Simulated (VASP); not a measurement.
A run of VASP 6.6.1:

INCAR

```
SYSTEM = Ge
PREC = Accurate ; ENCUT = 410
EDIFF = 1E-6 ; ISMEAR = 0
SIGMA = 0.04 ; LREAL = .False.
LASPH = .True. ; NELM = 120
ALGO = Normal ; ISIF = 2
LWAVE = .False. ; LCHARG = .False.
LDIPOL = .True. ; IDIPOL = 3
DIPOL = 0.5 0.5 0.387 ; GGA = RE
IVDW = 12 ; NBANDS = 21
GGA_COMPAT = .False. ; NELMDL = -8
```

File KPOINTS:

```
Automatic mesh
0
Gamma
  12 12 1
  0 0 0
```

Contents of POSCAR:

```
Ge
1.0
    4.0421496963      0.0000000000      0.0000000000
   -2.0210748482      3.5006043229      0.0000000000
    0.0000000000      0.0000000000     20.5300000000
Ge
2
Direct
    0.3333333333      0.6666666667      0.3687028894
    0.6666666667      0.3333333333      0.4046445620
```

Potentials or basis: VASP PAW PBE potentials, release 64 (Ge_d).

Launch:

```console
$ cat potpaw_PBE.64/Ge_d/POTCAR > POTCAR
$ mpirun -np 1 vasp_std > vasp.out
```

Hardware: 1 thread of Intel Xeon 8481C (shared host).

Question: How long does it take, and how much memory?

Answer: Run time: 2.6 min on 1 thread of Intel Xeon 8481C, with other jobs on the host, peak memory 0.34 GiB. Counts: scf iterations 24, k points 19.
